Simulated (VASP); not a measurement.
Crystal: Zr4Cl.

```
CELL_PARAMETERS angstrom
4.41298 0.00000 0.00000
0.00000 4.41298 0.00000
0.00000 0.00000 4.41298
ATOMIC_POSITIONS crystal
Zr 0.00000 0.50000 0.50000
Zr 0.50000 0.50000 0.00000
Zr 0.50000 0.00000 0.50000
Zr 0.00000 0.00000 0.00000
Cl 0.50000 0.50000 0.50000
```

The cell was generated, and may not be a known phase.

| Quantity | Value |
| --- | --- |
| Program | VASP 6.6.1 |
| Task | relaxation of cell and atoms |
| Functional | PBE |
| Potentials or basis | VASP PAW PBE potentials, release 64 (Zr_sv, Cl) |
| Cutoff | 500 eV |
| k mesh | 4 × 4 × 4 |
| Occupations | gaussian, width 0.2 eV |
| Spin | no spin polarisation |

At the start: pressure 51.2 GPa; volume 17.19 Å³/atom.

Problem. Where does the relaxation end?

Solution. Over 5 steps the energy falls by 683.2 meV/atom and the volume is 22.55 Å³/atom (+31.2 %); space group Pm-3m (No. 221, to 0.1 Å) before and after.

Step by step:
| step | energy change (eV) | largest force (eV/Å) | pressure (GPa) | volume (Å³) |
| --- | --- | --- | --- | --- |
| 1 | 0.0000 | 0.0000 | 51.21 | 85.94 |
| 2 | 1.6917 | 0.0000 | -17.82 | 173.98 |
| 3 | -3.3857 | 0.0000 | -2.91 | 116.02 |
| 4 | -3.4136 | 0.0000 | -0.87 | 113.67 |
| 5 | -3.4162 | 0.0000 | 0.01 | 112.73 |

Final structure:
```
Zr Cl
1.0
     4.83071    0.00000    0.00000
     0.00000    4.83071    0.00000
     0.00000    0.00000    4.83071
Zr Cl
4 1
Direct
  0.00000 0.50000 0.50000
  0.50000 0.50000 0.00000
  0.50000 0.00000 0.50000
  0.00000 0.00000 0.00000
  0.50000 0.50000 0.50000
```

Caveat: the volume moved by over 15 % at a fixed basis, so the end points are rough.

Time and hardware: the PBE cell relaxation behind this (5 atoms in its input) took 2.5 min of wall time on one MPI rank of Intel Xeon 8481C. The command was `mpirun -np 1 vasp_std > vasp.out`. The host was shared, so the time is rough.
